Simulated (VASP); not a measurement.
# CsPbCl3 (Pm-3m) in VASP: dielectric tensor with PBEsol

Aim: the dielectric tensor of CsPbCl3 with PBEsol.

Everything below comes from runs of VASP 6.6.1. Logs are shortened: lines on timing, memory, paths and dates and some standing lists are left out, and cuts for length are marked.

### 1 The cell of the first run

The structure is cubic, space group Pm-3m (No. 221). Conventional cell: a = 5.605 Å, b = 5.605 Å, c = 5.605 Å, α = 90.00°, β = 90.00°, γ = 90.00°. Within 3.7 Å of Pb (site symmetry m-3m) lie 6 Cl at 2.80 Å. Within 5.2 Å of Cs (site symmetry m-3m) lie 12 Cl at 3.96 Å and 8 Pb at 4.85 Å. Within 3.7 Å of Cl (site symmetry 4/mmm) lie 2 Pb at 2.80 Å.

### 2 Dielectric tensor, PBEsol

Contents of INCAR:

```
PREC = Accurate
ENCUT = 520
EDIFF = 1E-8
ISMEAR = 0
SIGMA = 0.01
LREAL = F
LASPH = T
NELM = 100
ALGO = Normal
ISIF = 2
LWAVE = F
LCHARG = F
GGA = PS
LEPSILON = T
```

Contents of KPOINTS:

```
regular mesh
0
Gamma
  4 4 4
```

Contents of POSCAR:

```
CsPbCl3
1.0
    5.6050000000      0.0000000000      0.0000000000
    0.0000000000      5.6050000000      0.0000000000
    0.0000000000      0.0000000000      5.6050000000
Pb Cs Cl
1 1 3
Direct
    0.5000000000      0.5000000000      0.5000000000
    0.0000000000      0.0000000000      0.0000000000
    0.5000000000      0.0000000000      0.5000000000
    0.0000000000      0.5000000000      0.5000000000
    0.5000000000      0.5000000000      0.0000000000
```

Potentials or basis: VASP PAW PBE potentials, release 64 (Pb_d, Cs_sv, Cl).

On the command line:

```console
$ cat potpaw_PBE.64/Pb_d/POTCAR potpaw_PBE.64/Cs_sv/POTCAR potpaw_PBE.64/Cl/POTCAR > POTCAR
$ mpirun -np 1 vasp_std > vasp.out
```

OUTCAR:

```text
PREC = Accurate
   ENCUT = 520
   EDIFF = 1E-8
   ISMEAR = 0
   LREAL = F
   LASPH = T
   NELM = 100
   ISIF = 2
   GGA = PS
   LEPSILON = T

 ion  position               nearest neighbor table
   1  0.500  0.500  0.500-   3 2.80   4 2.80   5 2.80   5 2.80   3 2.80   4 2.80
   2  0.000  0.000  0.000-
   3  0.500  0.000  0.500-   1 2.80   1 2.80
   4  0.000  0.500  0.500-   1 2.80   1 2.80
   5  0.500  0.500  0.000-   1 2.80   1 2.80

  LATTYP: Found a simple cubic cell.
 ALAT       =     5.6050000000

  Lattice vectors:

 A1 = (   5.6050000000,   0.0000000000,   0.0000000000)
 A2 = (   0.0000000000,   5.6050000000,   0.0000000000)
 A3 = (   0.0000000000,   0.0000000000,   5.6050000000)

Analysis of symmetry for initial positions (statically):
=====================================================================
 Subroutine PRICEL returns:
 Original cell was already a primitive cell.

 Routine SETGRP: Setting up the symmetry group for a
 simple cubic supercell.

 Subroutine GETGRP returns: Found 48 space group operations
 (whereof 48 operations were pure point group operations)
 out of a pool of 48 trial point group operations.

The static configuration has the point symmetry O_h .

Analysis of symmetry for dynamics (positions and initial velocities):
=====================================================================
 Subroutine PRICEL returns:
 Original cell was already a primitive cell.

 Routine SETGRP: Setting up the symmetry group for a
 simple cubic supercell.

 Subroutine GETGRP returns: Found 48 space group operations
 (whereof 48 operations were pure point group operations)
 out of a pool of 48 trial point group operations.

The dynamic configuration has the point symmetry O_h .

 Subroutine INISYM returns: Found 48 space group operations
 (whereof 48 operations are pure point group operations),
 and found     1 'primitive' translations

----------------------------------------------------------------------------------------

                                     Primitive cell

  volume of cell :     176.0868

  direct lattice vectors                    reciprocal lattice vectors
     5.605000000  0.000000000  0.000000000     0.178412132  0.000000000  0.000000000
     0.000000000  5.605000000  0.000000000     0.000000000  0.178412132  0.000000000
     0.000000000  0.000000000  5.605000000     0.000000000  0.000000000  0.178412132

  length of vectors
     5.605000000  5.605000000  5.605000000     0.178412132  0.178412132  0.178412132

  position of ions in fractional coordinates (direct lattice)
     0.500000000  0.500000000  0.500000000
     0.000000000  0.000000000  0.000000000
     0.500000000  0.000000000  0.500000000
     0.000000000  0.500000000  0.500000000
     0.500000000  0.500000000  0.000000000

  ion indices of the primitive-cell ions
   primitive index   ion index
                 1           1
                 2           2
                 3           3
                 4           4
                 5           5

----------------------------------------------------------------------------------------

 KPOINTS: regular mesh

Automatic generation of k-mesh.
 Grid dimensions read from file:
 generate k-points for:    4    4    4

 Generating k-lattice:

  Cartesian coordinates                     Fractional coordinates (reciprocal lattice)
     0.044603033  0.000000000  0.000000000     0.250000000  0.000000000  0.000000000
     0.000000000  0.044603033  0.000000000     0.000000000  0.250000000  0.000000000
     0.000000000  0.000000000  0.044603033     0.000000000  0.000000000  0.250000000

  Length of vectors
     0.044603033  0.044603033  0.044603033

[... 68 lines left out ...]
   LRPA    =     F    only Hartree local field effects (RPA)
 non-spin polarized calculation
 Gauss-broadening in eV      SIGMA  =   0.01
  energy-cutoff  :      520.00
  volume of cell :      176.09
 maximum number of plane-waves:      4780
 NGX is ok and might be reduce to    42

--------------------------------------- Ionic step        1  -------------------------------------------

 number of electron      44.0000004 magnetization

 E-fermi :   1.7697     XC(G=0):  -8.0089

 val. band max:        1.7152947946   @ k =   0.5000   0.5000   0.5000
 cond. band min:       3.5167017652   @ k =   0.5000   0.5000   0.5000
 fundamental gap:      1.8014069706
 Fermi energy:         1.7697259955

 k-point     1 :       0.0000    0.0000    0.0000
  band No.  band energies     occupation
      1     -19.6315      2.00000
      2     -15.0685      2.00000
      3     -15.0685      2.00000
      4     -14.8149      2.00000
      5     -14.8149      2.00000
      6     -14.8149      2.00000
[... 279 lines left out ...]
     25       3.5167      0.00000
     26       6.6997      0.00000

  FORCE on cell =-STRESS in cart. coord.  units (eV):
  Direction    XX          YY          ZZ          XY          YZ          ZX
  --------------------------------------------------------------------------------------
  -------------------------------------------------------------------------------------
  Total        0.2703443      0.2703443      0.2703443      0.0000000      0.0000000     -0.0000000
  in kB        2.4598066      2.4598066      2.4598066      0.0000000      0.0000000     -0.0000000
  external PRESSURE =       2.4598066 kB  Pullay stress =       0.0000000 kB

 VOLUME and BASIS-vectors are now :
 -----------------------------------------------------------------------------
  energy-cutoff  :      520.00
  volume of cell :      176.09
      direct lattice vectors                 reciprocal lattice vectors
     5.605000000  0.000000000  0.000000000     0.178412132  0.000000000  0.000000000
     0.000000000  5.605000000  0.000000000     0.000000000  0.178412132  0.000000000
     0.000000000  0.000000000  5.605000000     0.000000000  0.000000000  0.178412132

 POSITION                                       TOTAL-FORCE (eV/Angst)
 -----------------------------------------------------------------------------------
      2.80250      2.80250      2.80250         0.000000      0.000000      0.000000
      0.00000      0.00000      0.00000         0.000000      0.000000      0.000000
      2.80250      0.00000      2.80250         0.000000      0.000000      0.000000
      0.00000      2.80250      2.80250         0.000000      0.000000      0.000000
      2.80250      2.80250      0.00000         0.000000      0.000000      0.000000
 -----------------------------------------------------------------------------------
    total drift:                                0.000000     -0.000000     -0.000000

  FREE ENERGIE OF THE ION-ELECTRON SYSTEM (eV)
  ---------------------------------------------------
  free  energy   TOTEN  =       -18.3575289669 eV

  energy  without entropy=      -18.3575289669  energy(sigma->0) =      -18.35752897

 HEAD OF MICROSCOPIC STATIC DIELECTRIC TENSOR (INDEPENDENT PARTICLE, excluding Hartree and local field effects)
 ------------------------------------------------------
           5.240063     0.000000    -0.000000
           0.000000     5.240063    -0.000000
           0.000000    -0.000000     5.240063
 ------------------------------------------------------

 Free energy of the ion-electron system (eV)
  ---------------------------------------------------
  ---------------------------------------------------
  free energy    TOTEN  =        -2.01848402 eV

  energy without entropy =       -2.01848402

------------------------ aborting loop because EDIFF is reached ----------------------------------------

--------------------------------------- Ionic step        2  -------------------------------------------

------------------------ aborting loop because EDIFF is reached ----------------------------------------

--------------------------------------- Ionic step        3  -------------------------------------------

 Free energy of the ion-electron system (eV)
  ---------------------------------------------------
  ---------------------------------------------------
  free energy    TOTEN  =        -2.01848216 eV

  energy without entropy =       -2.01848216

------------------------ aborting loop because EDIFF is reached ----------------------------------------

 PIEZOELECTRIC TENSOR FIELD DIRECTION 3  (e Angst)
 -----------------------------------------------------------------------------
    -0.00067  0.00000 -0.00000           (  0.00001  0.00000 -0.00000)
     0.00000 -0.00067  0.00000           (  0.00000  0.00001  0.00000)
    -0.00000  0.00000  0.00319           ( -0.00000  0.00000  0.00004)

 PIEZOELECTRIC TENSOR FIELD DIRECTION 3  (C/m^2)
 -----------------------------------------------------------------------------
    -0.00006  0.00000 -0.00000
     0.00000 -0.00006  0.00000
    -0.00000  0.00000  0.00029

 MACROSCOPIC STATIC DIELECTRIC TENSOR (including local field effects in DFT)
 ------------------------------------------------------
           4.866733     0.000000     0.000000
          -0.000000     4.866733     0.000000
          -0.000000     0.000000     4.866733
 ------------------------------------------------------

 PIEZOELECTRIC TENSOR (including local field effects)  for field in x, y, z        (e  Angst)
          XX          YY          ZZ          XY          YZ          ZX
  --------------------------------------------------------------------------------
  x     0.00000     0.00000     0.00000     0.00000     0.00000     0.00000
  y     0.00000     0.00000     0.00000     0.00000     0.00000     0.00000
  z     0.00000     0.00000     0.00000     0.00000     0.00000     0.00000

 PIEZOELECTRIC TENSOR (including local field effects)  for field in x, y, z        (C/m^2)
          XX          YY          ZZ          XY          YZ          ZX
  --------------------------------------------------------------------------------
  x     0.00000     0.00000     0.00000     0.00000     0.00000     0.00000
  y     0.00000     0.00000     0.00000     0.00000     0.00000     0.00000
  z     0.00000     0.00000     0.00000     0.00000     0.00000     0.00000

 BORN EFFECTIVE CHARGES (including local field effects) (in |e|, cummulative output)
 ---------------------------------------------------------------------------------
 ion    1
    1     4.02937     0.00000     0.00000
    2     0.00000     4.02937    -0.00000
    3     0.00000     0.00000     4.02937
 ion    2
    1     1.44470     0.00000     0.00000
    2     0.00000     1.44470    -0.00000
    3    -0.00000     0.00000     1.44470
 ion    3
    1    -0.47561    -0.00000    -0.00000
    2    -0.00000    -4.52285    -0.00000
    3     0.00000     0.00000    -0.47561
 ion    4
    1    -4.52285    -0.00000     0.00000
    2    -0.00000    -0.47561    -0.00000
    3     0.00000     0.00000    -0.47561
 ion    5
    1    -0.47561     0.00000    -0.00000
    2     0.00000    -0.47561    -0.00000
    3     0.00000    -0.00000    -4.52285
```

Wall time 17 min (1 thread of Intel Xeon Platinum 8488C (Sapphire Rapids), shared host); peak memory 0.46 GiB.

Results:

```yaml
Band_gap_on_the_k_mesh: 1.80 eV
Electronic_dielectric_tensor_diagonal: 4.87
Born_charges_mean_of_the_diagonal: Pb +4.03; Cs +1.44; Cl -1.82 e
```

Electronic dielectric tensor:
```
4.87 0.00 0.00
0.00 4.87 0.00
0.00 0.00 4.87
```

Born effective charge tensors (e):
atom 1, Pb
```
4.03 0.00 0.00
0.00 4.03 0.00
0.00 0.00 4.03
```
atom 2, Cs
```
1.44 0.00 0.00
0.00 1.44 0.00
0.00 0.00 1.44
```
atom 3, Cl
```
-0.48  0.00  0.00
 0.00 -4.52  0.00
 0.00  0.00 -0.48
```
atom 4, Cl
```
-4.52  0.00  0.00
 0.00 -0.48  0.00
 0.00  0.00 -0.48
```
atom 5, Cl
```
-0.48  0.00  0.00
 0.00 -0.48  0.00
 0.00  0.00 -4.52
```

Caveat: the PAW data sets were made with another functional, which shifts forces and pressure a little; spin-orbit coupling is left out, which moves the levels of the heavy elements. A k mesh can miss the band edges.
